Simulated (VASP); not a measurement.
# Cs (Im-3m) in VASP: notebook, part 2 of 2

VASP 6.6.1. Earlier steps stand in the parts before.

### Step 4. Single point, r2SCAN

POSCAR reads:

```
Cs
1.0
   -3.1348857123      3.1348857123      3.1348857123
    3.1348857123     -3.1348857123      3.1348857123
    3.1348857123      3.1348857123     -3.1348857123
Cs
1
Direct
    0.0000000000      0.0000000000      0.0000000000
```

INCAR.step1 reads:

```
SYSTEM = Cs
PREC     = Accurate       ! precision mode
ENCUT    = 520            ! plane-wave cutoff, eV
ISMEAR   = 0              ! smearing method
SIGMA    = 0.6            ! smearing width, eV
LREAL    = .False.        ! projectors in reciprocal space
LASPH    = .True.         ! aspherical terms in the spheres
NELM     = 80             ! most SCF steps
NBANDS   = 10             ! bands
GGA      = PE             ! functional
ALGO     = Normal         ! electronic algorithm
EDIFF    = 1E-4           ! SCF threshold, eV
LWAVE    = .True.         ! write WAVECAR
LCHARG   = .False.        ! write CHGCAR
```

INCAR.step2 reads:

```
SYSTEM = Cs
PREC     = Accurate       ! precision mode
ENCUT    = 520            ! plane-wave cutoff, eV
EDIFF    = 1E-7           ! SCF threshold, eV
ISMEAR   = 0              ! smearing method
SIGMA    = 0.6            ! smearing width, eV
LREAL    = .False.        ! projectors in reciprocal space
LASPH    = .True.         ! aspherical terms in the spheres
NELM     = 80             ! most SCF steps
ALGO     = Normal         ! electronic algorithm
ISIF     = 2              ! what is computed and relaxed
LWAVE    = .False.        ! write WAVECAR
LCHARG   = .False.        ! write CHGCAR
METAGGA  = R2SCAN         ! meta-GGA
LMIXTAU  = .True.       
NBANDS   = 10             ! bands
ISTART   = 1
```

KPOINTS reads:

```
regular mesh
0
Gamma
  7 7 7
  0 0 0
```

Potentials or basis: VASP PAW PBE potentials, release 64 (Cs_sv).

Started as:

```bash
$ cat potpaw_PBE.64/Cs_sv/POTCAR > POTCAR
$ cp INCAR.step1 INCAR
$ mpirun -np 1 vasp_std > vasp.out
$ cp INCAR.step2 INCAR
$ mpirun -np 1 vasp_std > vasp.out
```

OUTCAR:

```text
SYSTEM = Cs
   PREC = Accurate
   ENCUT = 520
   EDIFF = 1E-7
   ISMEAR = 0
   LREAL = .False.
   LASPH = .True.
   NELM = 80
   ISIF = 2
   METAGGA = R2SCAN
   ISTART = 1

 ion  position               nearest neighbor table
   1  0.000  0.000  0.000-

  LATTYP: Found a body centered cubic cell.
 ALAT       =     6.2697714246

  Lattice vectors:

 A1 = (  -3.1348857123,   3.1348857123,   3.1348857123)
 A2 = (   3.1348857123,  -3.1348857123,   3.1348857123)
 A3 = (   3.1348857123,   3.1348857123,  -3.1348857123)

Analysis of symmetry for initial positions (statically):
=====================================================================
 Subroutine PRICEL returns:
 Original cell was already a primitive cell.

 Routine SETGRP: Setting up the symmetry group for a
 body centered cubic supercell.

 Subroutine GETGRP returns: Found 48 space group operations
 (whereof 48 operations were pure point group operations)
 out of a pool of 48 trial point group operations.

The static configuration has the point symmetry O_h .

Analysis of symmetry for dynamics (positions and initial velocities):
=====================================================================
 Subroutine PRICEL returns:
 Original cell was already a primitive cell.

 Routine SETGRP: Setting up the symmetry group for a
 body centered cubic supercell.

 Subroutine GETGRP returns: Found 48 space group operations
 (whereof 48 operations were pure point group operations)
 out of a pool of 48 trial point group operations.

The dynamic configuration has the point symmetry O_h .

 Subroutine INISYM returns: Found 48 space group operations
 (whereof 48 operations are pure point group operations),
 and found     1 'primitive' translations

----------------------------------------------------------------------------------------

                                     Primitive cell

  volume of cell :     123.2325

  direct lattice vectors                    reciprocal lattice vectors
    -3.134885712  3.134885712  3.134885712     0.000000000  0.159495448  0.159495448
     3.134885712 -3.134885712  3.134885712     0.159495448  0.000000000  0.159495448
     3.134885712  3.134885712 -3.134885712     0.159495448  0.159495448  0.000000000

  length of vectors
     5.429781330  5.429781330  5.429781330     0.225560625  0.225560625  0.225560625

  position of ions in fractional coordinates (direct lattice)
     0.000000000  0.000000000  0.000000000

  ion indices of the primitive-cell ions
   primitive index   ion index
                 1           1

----------------------------------------------------------------------------------------

 KPOINTS: regular mesh

Automatic generation of k-mesh.
 Grid dimensions read from file:
 generate k-points for:    7    7    7

 Generating k-lattice:

  Cartesian coordinates                     Fractional coordinates (reciprocal lattice)
     0.000000000  0.022785064  0.022785064     0.142857143  0.000000000  0.000000000
     0.022785064  0.000000000  0.022785064     0.000000000  0.142857143  0.000000000
     0.022785064  0.022785064  0.000000000     0.000000000  0.000000000  0.142857143

  Length of vectors
     0.032222946  0.032222946  0.032222946

  Shift w.r.t. Gamma in fractional coordinates (k-lattice)
     0.000000000  0.000000000  0.000000000

 Subroutine IBZKPT returns following result:
 ===========================================

 Found     20 irreducible k-points:

 Following reciprocal coordinates:
            Coordinates               Weight
  0.000000  0.000000  0.000000      1.000000
  0.142857  0.000000  0.000000     12.000000
  0.285714  0.000000  0.000000     12.000000
  0.428571  0.000000  0.000000     12.000000
  0.142857  0.142857  0.000000     24.000000
  0.285714  0.142857 -0.000000     48.000000
[... 12 lines left out ...]
 -0.428571 -0.428571  0.285714      8.000000
 -0.428571  0.428571  0.428571      6.000000
   k-points           NKPTS =     20   k-points in BZ     NKDIM =     20   number of bands    NBANDS=     10
   number of dos      NEDOS =    301   number of ions     NIONS =      1
   total plane-waves  NPLWV =  64000
   dimension x,y,z NGX =    40 NGY =   40 NGZ =   40
   dimension x,y,z NGXF=    80 NGYF=   80 NGZF=   80
   ions per type =               1
   NGX,Y,Z   is equivalent  to a cutoff of  12.25, 12.25, 12.25 a.u.
   NGXF,Y,Z  is equivalent  to a cutoff of  24.49, 24.49, 24.49 a.u.
 SYSTEM =  Cs
   PREC   = accura    normal or accurate (medium, high low for compatibility)
   ISTART =      1    job   : 0-new  1-cont  2-samecut
   ICHARG =      0    charge: 1-file 2-atom 10-const
   ISPIN  =      1    spin polarized calculation?
   LNONCOLLINEAR =      F non collinear calculations
   LSORBIT =      F    spin-orbit coupling
   LASPH  =      T    aspherical Exc in radial PAW
   ENCUT  =  520.0 eV  38.22 Ry    6.18 a.u.  10.10 10.10 10.10*2*pi/ulx,y,z
   NELM   =     80;   NELMIN=  2; NELMDL=  0     # of ELM steps
   EDIFF  = 0.1E-06   stopping-criterion for ELM
   LREAL  =      F    real-space projection
   EDIFFG = 0.1E-05   stopping-criterion for IOM
   NSW    =      0    number of steps for IOM
   IBRION =     -1    ionic relax: 0-MD 1-quasi-New 2-CG
   NFREE  =      0    steps in history (QN), initial steepest desc. (CG)
   ISIF   =      2    stress and relaxation
   ISYM   =      2    0-nonsym 1-usesym 2-fastsym
   POTIM  = 0.5000    time-step for ionic-motion
   TEBEG  =    0.0;   TEEND  =   0.0 temperature during run
   PSTRESS=    0.0 pullay stress
   NELECT =       9.0000    total number of electrons
   NUPDOWN=      -1.0000    fix difference up-down
   EMIN   =  10.00;   EMAX   =-10.00  energy-range for DOS
   EFERMI =   0.00;   METHOD = LEGACY
   ISMEAR =     0;   SIGMA  =   0.60  broadening in eV -4-tet -1-fermi 0-gaus
   EFERMI_NEDOS =   21; number of points for ismear=-14 and -15
   IALGO  =     38    algorithm
   IMIX   =      4    mixing-type and parameters
     AMIX     =   0.40;   BMIX     =  1.00
     AMIX_MAG =   1.60;   BMIX_MAG =  1.00
  volume/ion in A,a.u.               =     123.23       831.61
  Fermi-wavevector in a.u.,A,eV,Ry     =   0.684301  1.293142  6.371174  0.468268
  Thomas-Fermi vector in A             =   1.763915
   LORBIT       =      0    0 simple, 1 ext, 2 COOP (PROOUT), +10 PAW based schemes
   METAGGA = R2SCAN    functional components
   LHFCALC =     F    Hartree Fock is set to
   AEXX    =    0.0000 exact exchange contribution
   IVDW    =     0    specifies the selected vdW correction
   LEPSILON=     F    determine dielectric tensor
   LRPA    =     F    only Hartree local field effects (RPA)
 non-spin polarized calculation
 Gauss-broadening in eV      SIGMA  =   0.60
  energy-cutoff  :      520.00
  volume of cell :      123.23
 maximum number of plane-waves:      3337
   NGX = 21   NGY = 21   NGZ = 21

 number of electron       8.9999999 magnetization

 Free energy of the ion-electron system (eV)
  ---------------------------------------------------
  ext. energy  EPLUGINS =         0.00000000
  ---------------------------------------------------
  free energy    TOTEN  =       -25.12135812 eV

  energy without entropy =      -24.91942786  energy(sigma->0) =      -25.02039299

 E-fermi :   0.3250     XC(G=0):  -5.4489

 val. band max:        0.2832174317   @ k =   0.4286   0.0000   0.0000
 cond. band min:       0.3483296289   @ k =  -0.2857   0.4286   0.1429
 fundamental gap:      0.0651121972
 Fermi energy:         0.3249601646

 k-point     1 :       0.0000    0.0000    0.0000
  band No.  band energies     occupation
      1     -24.4547      2.00000
      2     -10.8317      2.00000
      3     -10.8317      2.00000
      4     -10.8317      2.00000
      5      -1.3280      1.99990
      6       3.1504      0.00000
      7       3.1504      0.00000
      8       3.1504      0.00000
      9       3.9714      0.00000
     10       3.9714      0.00000
[... 235 lines left out ...]
 k-point    20 :      -0.4286    0.4286    0.4286
  band No.  band energies     occupation
      1     -24.4459      2.00000
      2     -10.9082      2.00000
      3     -10.9044      2.00000
      4     -10.9044      2.00000
      5       1.0299      0.09662
      6       1.1573      0.04979
      7       3.2378      0.00000
      8       3.3002      0.00000
      9       3.3002      0.00000
     10       4.8532      0.00000

------------------------ aborting loop because EDIFF is reached ----------------------------------------

  FORCE on cell =-STRESS in cart. coord.  units (eV):
  Direction    XX          YY          ZZ          XY          YZ          ZX
  --------------------------------------------------------------------------------------
  -------------------------------------------------------------------------------------
  Total        0.0023667      0.0023667      0.0023667     -0.0000000     -0.0000000      0.0000000
  in kB        0.0307700      0.0307700      0.0307700     -0.0000000     -0.0000000      0.0000000
  external PRESSURE =       0.0307700 kB  Pullay stress =       0.0000000 kB

 VOLUME and BASIS-vectors are now :
 -----------------------------------------------------------------------------
  energy-cutoff  :      520.00
  volume of cell :      123.23
      direct lattice vectors                 reciprocal lattice vectors
    -3.134885712  3.134885712  3.134885712     0.000000000  0.159495448  0.159495448
     3.134885712 -3.134885712  3.134885712     0.159495448  0.000000000  0.159495448
     3.134885712  3.134885712 -3.134885712     0.159495448  0.159495448  0.000000000

 POSITION                                       TOTAL-FORCE (eV/Angst)
 -----------------------------------------------------------------------------------
      0.00000      0.00000      0.00000        -0.000000      0.000000      0.000000
 -----------------------------------------------------------------------------------
    total drift:                               -0.000000     -0.000000      0.000000

  FREE ENERGIE OF THE ION-ELECTRON SYSTEM (eV)
  ---------------------------------------------------
  free  energy   TOTEN  =       -25.1213581154 eV

  energy  without entropy=      -24.9194278564  energy(sigma->0) =      -25.02039299
```

Run time: 1.9 min. Hardware: 1 thread of AMD EPYC 7R13 (Zen 3), shared host; peak memory 0.23 GiB.

What came out:

```
Free energy            : -25.1214 eV
Pressure               : 0.0 GPa
Band gap on the k mesh : zero (an odd number of electrons rules out a gap without spin polarisation)
```

Levels at points of the mesh, in eV from the Fermi level:
```csv
k point,band 1,band 2,band 3,band 4,band 5,band 6,band 7,band 8,band 9
"(0.00, 0.00, 0.00)",-24.78,-11.16,-11.16,-11.16,-1.65,2.83,2.83,2.83,3.65
```

Caveat: so wide a smearing shifts energies and pressures; the PAW data sets were made with another functional, which shifts forces and pressure a little; spin-orbit coupling is left out, which moves the levels of the heavy elements.

### Step 5. Summary

| smearing | gap on the mesh (eV) | pressure (GPa) |
| --- | --- | --- |
| methfessel-paxton 0.01 eV | none | 0.0 |
| gaussian 1 eV | none | 0.0 |
| gaussian 0.6 eV | none | 0.0 |

Alike in all rows: task single point; level r2SCAN; potentials or basis VASP PAW PBE potentials, release 64 (Cs_sv); no spin polarisation; cell as given; k mesh 7 × 7 × 7; cutoff (eV) 520.

Caveats: the PAW data sets were made with another functional, which shifts forces and pressure a little; spin-orbit coupling is left out, which moves the levels of the heavy elements; so wide a smearing shifts energies and pressures (at least some runs).

Total energies depend on the potentials used, so only differences within one code and one set of settings carry meaning.

The gap in the log of VASP goes by the Fermi energy; the results here count the filled bands.